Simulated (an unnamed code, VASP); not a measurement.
# One calculation of CuO, two programs

```
CELL_PARAMETERS angstrom
0.00000 2.15807 2.15807
2.15807 0.00000 2.15807
2.15807 2.15807 0.00000
ATOMIC_POSITIONS crystal
Cu 0.02950 0.02810 0.90803
O 0.47050 0.47190 0.59197
```

Alike in both runs: task single point; functional RPBE; k mesh 11 × 11 × 11; occupations fermi-dirac, width 0.05 eV; no spin polarisation.

|  | VASP | unnamed code |
| --- | --- | --- |
| version | VASP 6.6.1 | unnamed code |
| potentials or method | VASP PAW PBE potentials, release 64 (Cu_sv_GW, O) | unnamed-code PAW |
| plane-wave cutoff (eV) | 820 | 420 |
| valence electrons in the cell | 25 | 25 |

|  | VASP | unnamed code | unnamed code less VASP |
| --- | --- | --- | --- |
| gap on the k mesh at the Fermi level (eV) | none | none | - |
| pressure (GPa) | 11.0 | 12.0 | +0.96 |
| traceless stress, the component that is largest in VASP (GPa) | -2.86 | -2.85 | +0.015 |
| rms of the force components (eV/Å) | 0.371 | 0.368 | -0.0034 |

VASP's potentials were made for PBE, not for RPBE. Atom by atom the forces differ by 0.003 eV/Å (rms over components). A gap of «none» marks a metal or a gap that the smearing closes. With one functional, cell and mesh, what is left measures potentials, basis and numerics.

How long it took:

|  | VASP | unnamed code |
| --- | --- | --- |
| wall time | not given | 10 s |
| run on | 1 core | 2 threads |
| processor | Intel Xeon Platinum 8259CL (Skylake/Cascade Lake) | Arm Neoverse V1 |
| launch command | `mpirun -np 1 vasp_std > vasp.out` | `dft run input.yaml --threads 2 --pin off --max-ram 5632MiB --backend cpu --events-out ev --progress --plain --runs-dir out` |

Each run was timed once on a shared host, so it is rough. A time includes anything else that the run computed. The unnamed code was a development build.
